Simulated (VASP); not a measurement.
Input of a VASP 6.6.1 run:

Contents of INCAR:

```
PREC     = Accurate       # precision mode
ENCUT    = 520            # plane-wave cutoff, eV
EDIFF    = 1E-6           # SCF threshold, eV
ISMEAR   = 0              # smearing method
SIGMA    = 0.1            # smearing width, eV
LREAL    = F              # projectors in reciprocal space
LASPH    = T              # aspherical terms in the spheres
NELM     = 100            # most SCF steps
ALGO     = Normal         # electronic algorithm
ISIF     = 2              # what is computed and relaxed
LWAVE    = F              # write WAVECAR
LCHARG   = F              # write CHGCAR
GGA      = PS             # functional
NBANDS   = 19             # bands
```

KPOINTS

```
regular mesh
0
Gamma
  14 14 14
```

POSCAR

```
Cr
1.0
    2.9831460502      0.0000000000      0.0000000000
    0.0000000000      2.9831460502      0.0000000000
    0.0000000000      0.0000000000      2.7129743324
Cr
2
Direct
    0.0000000000      0.0000000000      0.0000000000
    0.5000000000      0.5000000000      0.5000000000
```

Potentials or basis: VASP PAW PBE potentials, release 64 (Cr_pv).

Run with:

```sh
$ cat potpaw_PBE.64/Cr_pv/POTCAR > POTCAR
$ mpirun -np 1 vasp_std > vasp.out
```

Question: Estimate the band gap on the k mesh.

Answer: Zero (band 12 reaches 11.21 eV, above the bottom of band 13 at 9.53 eV).

Question: What does it give for the pressure?

Answer: -18.0 GPa.

Stress tensor (GPa, compression positive):
```
-27.80   0.00   0.00
  0.00 -27.80   0.00
  0.00   0.00   1.62
```

Caveat: the cell differs from its parent crystal (biaxial strain in the a-b plane: +6.0 %); the PAW data sets were made with another functional, which shifts forces and pressure a little; the run has no spin polarisation. Spin polarisation is off, so any magnetic state and its effect on volume and gap are missing.

The PBEsol single point behind this (2 atoms in its input) took 44 s of wall time on one MPI rank of Intel Xeon Platinum 8488C (Sapphire Rapids). The host was shared with other jobs, which can slow a run.
